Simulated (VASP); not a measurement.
# LaMg3 in VASP: notebook

The runs below take LaMg3 through single point, with LDA.

Program: VASP 6.6.1. These are calculated values, not measurements. Logs are shortened: lines on timing, memory, paths and dates and some standing lists are left out, and cuts for length are marked.

**1. The cell of the first run**

It takes space group P4/mmm (No. 123, tetragonal). The conventional cell has a = 4.753 Å, b = 4.753 Å, c = 4.967 Å, α = 90.00°, β = 90.00°, γ = 90.00°. Within 4.4 Å of La (site symmetry 4/mmm) lie 12 Mg at 3.36 to 3.44 Å. Mg (site symmetry mmm) has 8 Mg at 3.36 to 3.44 Å and 4 La at 3.44 Å within 4.4 Å. Within 4.4 Å of Mg (site symmetry 4/mmm) lie 4 La at 3.36 Å and 8 Mg at 3.44 Å.

**2. Single point, LDA**

The input, INCAR:

```
SYSTEM = LaMg3
PREC = Accurate
ENCUT = 520
EDIFF = 1E-6
ISMEAR = 1
SIGMA = 0.15
LREAL = .FALSE.
LASPH = .TRUE.
NELM = 60
ALGO = Normal
ISIF = 2
LWAVE = .FALSE.
LCHARG = .FALSE.
GGA = CA
NBANDS = 16
```

The input, KPOINTS:

```
regular mesh
0
G
  5 5 5
  0 0 0
```

The input, POSCAR:

```
LaMg3
1.0
    4.7526530000      0.0000000000      0.0000000000
    0.0000000000      4.7526530000      0.0000000000
    0.0000000000      0.0000000000      4.9668650000
La Mg
1 3
Direct
    0.0000000000      0.0000000000      0.0000000000
    0.5000000000      0.0000000000      0.5000000000
    0.5000000000      0.5000000000      0.0000000000
    0.0000000000      0.5000000000      0.5000000000
```

Potentials or basis: VASP PAW LDA potentials, release 64 (La, Mg).

Run with:

```
$ cat potpaw_LDA.64/La/POTCAR potpaw_LDA.64/Mg/POTCAR > POTCAR
$ mpirun -np 1 vasp_std > vasp.out
```

OUTCAR:

```text
SYSTEM = LaMg3
   PREC = Accurate
   ENCUT = 520
   EDIFF = 1E-6
   ISMEAR = 1
   LREAL = .FALSE.
   LASPH = .TRUE.
   NELM = 60
   ISIF = 2
   GGA = CA

 ion  position               nearest neighbor table
   1  0.000  0.000  0.000-   3 3.36   3 3.36   3 3.36   3 3.36   4 3.44   2 3.44   4 3.44   4 3.44
                             2 3.44   4 3.44   2 3.44   2 3.44
   2  0.500  0.000  0.500-   4 3.36   4 3.36   4 3.36   4 3.36   3 3.44   3 3.44   3 3.44   3 3.44
                             1 3.44   1 3.44   1 3.44   1 3.44
   3  0.500  0.500  0.000-   1 3.36   1 3.36   1 3.36   1 3.36   4 3.44   2 3.44   2 3.44   2 3.44
                             4 3.44   4 3.44   4 3.44   2 3.44
   4  0.000  0.500  0.500-   2 3.36   2 3.36   2 3.36   2 3.36   3 3.44   1 3.44   1 3.44   1 3.44
                             3 3.44   3 3.44   3 3.44   1 3.44

  LATTYP: Found a simple tetragonal cell.
 ALAT       =     4.7526530000
 C/A-ratio  =     1.0450720892

  Lattice vectors:

 A1 = (   4.7526530000,   0.0000000000,   0.0000000000)
 A2 = (   0.0000000000,   4.7526530000,   0.0000000000)
 A3 = (   0.0000000000,   0.0000000000,   4.9668650000)

Analysis of symmetry for initial positions (statically):
=====================================================================
 Subroutine PRICEL returns:
 Original cell was already a primitive cell.

 Routine SETGRP: Setting up the symmetry group for a
 simple tetragonal supercell.

 Subroutine GETGRP returns: Found 16 space group operations
 (whereof 16 operations were pure point group operations)
 out of a pool of 16 trial point group operations.

The static configuration has the point symmetry D_4h.

Analysis of symmetry for dynamics (positions and initial velocities):
=====================================================================
 Subroutine PRICEL returns:
 Original cell was already a primitive cell.

 Routine SETGRP: Setting up the symmetry group for a
 simple tetragonal supercell.

 Subroutine GETGRP returns: Found 16 space group operations
 (whereof 16 operations were pure point group operations)
 out of a pool of 16 trial point group operations.

The dynamic configuration has the point symmetry D_4h.

 Subroutine INISYM returns: Found 16 space group operations
 (whereof 16 operations are pure point group operations),
 and found     1 'primitive' translations

----------------------------------------------------------------------------------------

                                     Primitive cell

  volume of cell :     112.1901

  direct lattice vectors                    reciprocal lattice vectors
     4.752653000  0.000000000  0.000000000     0.210408797  0.000000000  0.000000000
     0.000000000  4.752653000  0.000000000     0.000000000  0.210408797  0.000000000
     0.000000000  0.000000000  4.966865000     0.000000000  0.000000000  0.201334242

  length of vectors
     4.752653000  4.752653000  4.966865000     0.210408797  0.210408797  0.201334242

  position of ions in fractional coordinates (direct lattice)
     0.000000000  0.000000000  0.000000000
     0.500000000  0.000000000  0.500000000
     0.500000000  0.500000000  0.000000000
     0.000000000  0.500000000  0.500000000

  ion indices of the primitive-cell ions
   primitive index   ion index
                 1           1
                 2           2
                 3           3
                 4           4

----------------------------------------------------------------------------------------

 KPOINTS: regular mesh

Automatic generation of k-mesh.
 Grid dimensions read from file:
 generate k-points for:    5    5    5

 Generating k-lattice:

  Cartesian coordinates                     Fractional coordinates (reciprocal lattice)
     0.042081759  0.000000000  0.000000000     0.200000000  0.000000000  0.000000000
     0.000000000  0.042081759  0.000000000     0.000000000  0.200000000  0.000000000
     0.000000000  0.000000000  0.040266848     0.000000000  0.000000000  0.200000000

  Length of vectors
     0.042081759  0.042081759  0.040266848

  Shift w.r.t. Gamma in fractional coordinates (k-lattice)
     0.000000000  0.000000000  0.000000000

 Subroutine IBZKPT returns following result:
 ===========================================

 Found     18 irreducible k-points:

 Following reciprocal coordinates:
            Coordinates               Weight
  0.000000  0.000000  0.000000      1.000000
  0.200000  0.000000  0.000000      4.000000
  0.400000  0.000000  0.000000      4.000000
  0.200000  0.200000  0.000000      4.000000
  0.400000  0.200000  0.000000      8.000000
  0.400000  0.400000  0.000000      4.000000
[... 10 lines left out ...]
  0.400000  0.200000  0.400000     16.000000
  0.400000  0.400000  0.400000      8.000000
   k-points           NKPTS =     18   k-points in BZ     NKDIM =     18   number of bands    NBANDS=     16
   number of dos      NEDOS =    301   number of ions     NIONS =      4
   total plane-waves  NPLWV =  51840
   dimension x,y,z NGX =    36 NGY =   36 NGZ =   40
   dimension x,y,z NGXF=    72 NGYF=   72 NGZF=   80
   ions per type =               1   3
   NGX,Y,Z   is equivalent  to a cutoff of  12.59, 12.59, 13.39 a.u.
   NGXF,Y,Z  is equivalent  to a cutoff of  25.19, 25.19, 26.78 a.u.
 SYSTEM =  LaMg3
   PREC   = accura    normal or accurate (medium, high low for compatibility)
   ISTART =      0    job   : 0-new  1-cont  2-samecut
   ICHARG =      2    charge: 1-file 2-atom 10-const
   ISPIN  =      1    spin polarized calculation?
   LNONCOLLINEAR =      F non collinear calculations
   LSORBIT =      F    spin-orbit coupling
   LASPH  =      T    aspherical Exc in radial PAW
   ENCUT  =  520.0 eV  38.22 Ry    6.18 a.u.   8.84  8.84  9.24*2*pi/ulx,y,z
   NELM   =     60;   NELMIN=  2; NELMDL= -5     # of ELM steps
   EDIFF  = 0.1E-05   stopping-criterion for ELM
   LREAL  =      F    real-space projection
   EDIFFG = 0.1E-04   stopping-criterion for IOM
   NSW    =      0    number of steps for IOM
   IBRION =     -1    ionic relax: 0-MD 1-quasi-New 2-CG
   NFREE  =      0    steps in history (QN), initial steepest desc. (CG)
   ISIF   =      2    stress and relaxation
   ISYM   =      2    0-nonsym 1-usesym 2-fastsym
   POTIM  = 0.5000    time-step for ionic-motion
   TEBEG  =    0.0;   TEEND  =   0.0 temperature during run
   PSTRESS=    0.0 pullay stress
   NELECT =      17.0000    total number of electrons
   NUPDOWN=      -1.0000    fix difference up-down
   EMIN   =  10.00;   EMAX   =-10.00  energy-range for DOS
   EFERMI =   0.00;   METHOD = LEGACY
   ISMEAR =     1;   SIGMA  =   0.15  broadening in eV -4-tet -1-fermi 0-gaus
   EFERMI_NEDOS =   21; number of points for ismear=-14 and -15
   IALGO  =     38    algorithm
   IMIX   =      4    mixing-type and parameters
     AMIX     =   0.40;   BMIX     =  1.00
     AMIX_MAG =   1.60;   BMIX_MAG =  1.00
  volume/ion in A,a.u.               =      28.05       189.27
  Fermi-wavevector in a.u.,A,eV,Ry     =   0.872783  1.649321 10.364240  0.761750
  Thomas-Fermi vector in A             =   1.992081
   LORBIT       =      0    0 simple, 1 ext, 2 COOP (PROOUT), +10 PAW based schemes
   GGA     = CA    functional components
   LHFCALC =     F    Hartree Fock is set to
   AEXX    =    0.0000 exact exchange contribution
   IVDW    =     0    specifies the selected vdW correction
   LEPSILON=     F    determine dielectric tensor
   LRPA    =     F    only Hartree local field effects (RPA)
 non-spin polarized calculation
 Methfessel and Paxton  Order N= 1 SIGMA  =   0.15
  energy-cutoff  :      520.00
  volume of cell :      112.19
 maximum number of plane-waves:      3040
 NGX is ok and might be reduce to    36
   NGX = 17   NGY = 17   NGZ = 19

 number of electron      16.9999999 magnetization

 Free energy of the ion-electron system (eV)
  ---------------------------------------------------
  ext. energy  EPLUGINS =         0.00000000
  ---------------------------------------------------
  free energy    TOTEN  =       -11.11875693 eV

  energy without entropy =      -11.12315031  energy(sigma->0) =      -11.12022139

 E-fermi :   3.6793     XC(G=0):  -8.8530

 val. band max:        3.6649713888   @ k =   0.0000   0.0000   0.4000
 cond. band min:       3.7162806658   @ k =   0.4000   0.4000   0.4000
 fundamental gap:      0.0513092770
 Fermi energy:         3.6792699047

 k-point     1 :       0.0000    0.0000    0.0000
  band No.  band energies     occupation
      1     -29.0146      2.00000
      2     -12.7431      2.00000
      3     -12.7260      2.00000
      4     -12.7260      2.00000
      5      -1.8085      2.00000
      6       2.3971      2.00000
[... 8 lines left out ...]
     15       5.3789     -0.00000
     16       5.3795     -0.00000

 k-point     2 :       0.2000    0.0000    0.0000
  band No.  band energies     occupation
      1     -29.0134      2.00000
      2     -12.7634      2.00000
      3     -12.7398      2.00000
      4     -12.7230      2.00000
      5      -1.4891      2.00000
      6       2.0567      2.00000
[... 8 lines left out ...]
     15       5.3661     -0.00000
     16       5.3840     -0.00000

 k-point     3 :       0.4000    0.0000    0.0000
  band No.  band energies     occupation
      1     -29.0114      2.00000
      2     -12.8228      2.00000
      3     -12.7346      2.00000
      4     -12.7181      2.00000
      5      -0.6027      2.00000
      6       0.6938      2.00000
[... 8 lines left out ...]
     15       5.3668     -0.00000
     16       5.3674     -0.00000
[... 248 lines left out ...]
 k-point    17 :       0.4000    0.2000    0.4000
  band No.  band energies     occupation
      1     -29.0085      2.00000
      2     -12.8085      2.00000
      3     -12.7904      2.00000
      4     -12.7468      2.00000
      5       0.3219      2.00000
      6       1.4940      2.00000
[... 8 lines left out ...]
     15       5.3241     -0.00000
     16       5.3441     -0.00000

 k-point    18 :       0.4000    0.4000    0.4000
  band No.  band energies     occupation
      1     -29.0067      2.00000
      2     -12.8007      2.00000
      3     -12.7994      2.00000
      4     -12.7825      2.00000
      5       0.8411      2.00000
      6       1.5157      2.00000
[... 8 lines left out ...]
     15       5.3469     -0.00000
     16       5.3584     -0.00000

------------------------ aborting loop because EDIFF is reached ----------------------------------------

  FORCE on cell =-STRESS in cart. coord.  units (eV):
  Direction    XX          YY          ZZ          XY          YZ          ZX
  --------------------------------------------------------------------------------------
  -------------------------------------------------------------------------------------
  Total       -1.7916672     -1.7916672     -1.8750018      0.0000000     -0.0000000     -0.0000000
  in kB      -25.5866461    -25.5866461    -26.7767394      0.0000000     -0.0000000     -0.0000000
  external PRESSURE =     -25.9833439 kB  Pullay stress =       0.0000000 kB

 VOLUME and BASIS-vectors are now :
 -----------------------------------------------------------------------------
  energy-cutoff  :      520.00
  volume of cell :      112.19
      direct lattice vectors                 reciprocal lattice vectors
     4.752653000  0.000000000  0.000000000     0.210408797  0.000000000  0.000000000
     0.000000000  4.752653000  0.000000000     0.000000000  0.210408797  0.000000000
     0.000000000  0.000000000  4.966865000     0.000000000  0.000000000  0.201334242

 POSITION                                       TOTAL-FORCE (eV/Angst)
 -----------------------------------------------------------------------------------
      0.00000      0.00000      0.00000         0.000000      0.000000      0.000000
      2.37633      0.00000      2.48343         0.000000      0.000000      0.000000
      2.37633      2.37633      0.00000         0.000000      0.000000      0.000000
      0.00000      2.37633      2.48343         0.000000      0.000000      0.000000
 -----------------------------------------------------------------------------------
    total drift:                                0.000000     -0.000000     -0.000000

  FREE ENERGIE OF THE ION-ELECTRON SYSTEM (eV)
  ---------------------------------------------------
  free  energy   TOTEN  =       -11.1187569256 eV

  energy  without entropy=      -11.1231503084  energy(sigma->0) =      -11.12022139
```

It took 22 s on 1 thread of Intel Xeon Platinum 8375C at 2.90GHz (Ice Lake), shared host; peak memory 0.2 GiB.

Results:

```
Free energy : -11.1188 eV
Pressure    : -2.6 GPa
```

Stress tensor (GPa, compression positive):
```
-2.56  0.00  0.00
 0.00 -2.56  0.00
 0.00  0.00 -2.68
```

Levels at points of the mesh, in eV from the Fermi level:
```csv
k point,band 6,band 7,band 8,band 9,band 10,band 11
"(0.00, 0.00, 0.00)",-1.28,-1.06,0.39,0.72,0.72,1.45
```

Caveat: spin-orbit coupling is left out, which moves the levels of the heavy elements.

(Part 1 of 2 ends here.)
